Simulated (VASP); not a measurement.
A run of VASP 6.6.1:

File INCAR:

```
SYSTEM = Pd
  PREC = Accurate
  ENCUT = 500
  EDIFF = 1E-6
  ISMEAR = 0
  SIGMA = 0.1
  LREAL = .FALSE.
  LASPH = .TRUE.
  NELM = 120
  ALGO = Normal
  ISIF = 2
  LWAVE = .FALSE.
  LCHARG = .FALSE.
  GGA = CA
  NBANDS = 11
  GGA_COMPAT = .FALSE.
```

KPOINTS

```
regular mesh
0
G
  8 8 8
  0 0 0
```

Contents of POSCAR:

```
Pd
1.0
    0.0000000000      1.9227552154      1.9227552154
    1.9227552154      0.0000000000      1.9227552154
    1.9227552154      1.9227552154      0.0000000000
Pd
1
Direct
    0.0000000000      0.0000000000      0.0000000000
```

Potentials or basis: VASP PAW LDA potentials, release 64 (Pd).

Run with:

```console
$ cat potpaw_LDA.64/Pd/POTCAR > POTCAR
$ mpirun -np 1 vasp_std > vasp.out
```

Hardware: 1 thread of Intel Xeon 8259CL (shared host).

**Question.** How long does it take, and how much memory?

**Answer.** It took 7 s on 1 thread of Intel Xeon 8259CL, with other jobs on the host, peak memory 0.12 GiB. Counts: scf iterations 11, k points 29.
